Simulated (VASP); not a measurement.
Set up this calculation in VASP 6.6.1, as the native input.

```yaml
Task: relaxation of the atoms
Functional: PBE
Potentials_or_basis: VASP PAW PBE potentials, release 64 (Si, O)
Cutoff: 520 eV
k_mesh: 5 × 5 × 4
Occupations: gaussian, width 0.01 eV
Spin: no spin polarisation
Dipole_correction: no
Further_INCAR_settings: ALGO = Normal; EDIFF = 1e-07; IBRION = 2; EDIFFG = -0.002; NSW = 80
```

The structure of SiO2 lies in POSCAR:

```
SiO2
1.0
    4.9135000000      0.0000000000      0.0000000000
   -2.4567500000      4.2552158000      0.0000000000
    0.0000000000      0.0000000000      5.4050000000
Si O
3 6
Direct
    0.4697300000      0.0000000000      0.6666666667
    0.0000000000      0.4697300000      0.3333333333
    0.5302700000      0.5302700000      0.0000000000
    0.4135400000      0.2675800000      0.7855800000
    0.7324200000      0.1459600000      0.4522466667
    0.8540400000      0.5864600000      0.1189133333
    0.2675800000      0.4135400000      0.2144200000
    0.1459600000      0.7324200000      0.5477533333
    0.5864600000      0.8540400000      0.8810866667
```

These files were run (other wordings do the same):

INCAR

```
SYSTEM = SiO2
PREC     = Accurate       ! precision mode
ENCUT    = 520            ! plane-wave cutoff, eV
EDIFF    = 1E-7           ! SCF threshold, eV
ISMEAR   = 0              ! smearing method
SIGMA    = 0.01           ! smearing width, eV
LREAL    = .FALSE.        ! projectors in reciprocal space
LASPH    = .TRUE.         ! aspherical terms in the spheres
NELM     = 120            ! most SCF steps
ALGO     = Normal         ! electronic algorithm
ISIF     = 2              ! what is computed and relaxed
LWAVE    = .FALSE.        ! write WAVECAR
LCHARG   = .FALSE.        ! write CHGCAR
GGA      = PE             ! functional
IBRION   = 2              ! ionic algorithm
NSW      = 80             ! ionic steps
EDIFFG   = -0.002         ! ionic threshold
GGA_COMPAT= .FALSE.      
NELMIN   = 4
```

KPOINTS

```
Automatic mesh
0
G
  5 5 4
  0 0 0
```

Potentials or basis: VASP PAW PBE potentials, release 64 (Si, O).

Launch:

```sh
$ cat potpaw_PBE.64/Si/POTCAR potpaw_PBE.64/O/POTCAR > POTCAR
$ mpirun -np 1 vasp_std > vasp.out
```

Results of the run:

```
Energy gained by relaxing : 6.2 meV/atom
Ionic steps               : 14
Pressure after relaxing   : 2.5 GPa
Band gap on the k mesh    : 5.86 eV (least direct gap 6.12 eV)
```

It took 13 min on 1 thread of Intel Xeon 8259CL (shared host), peak memory 0.25 GiB.
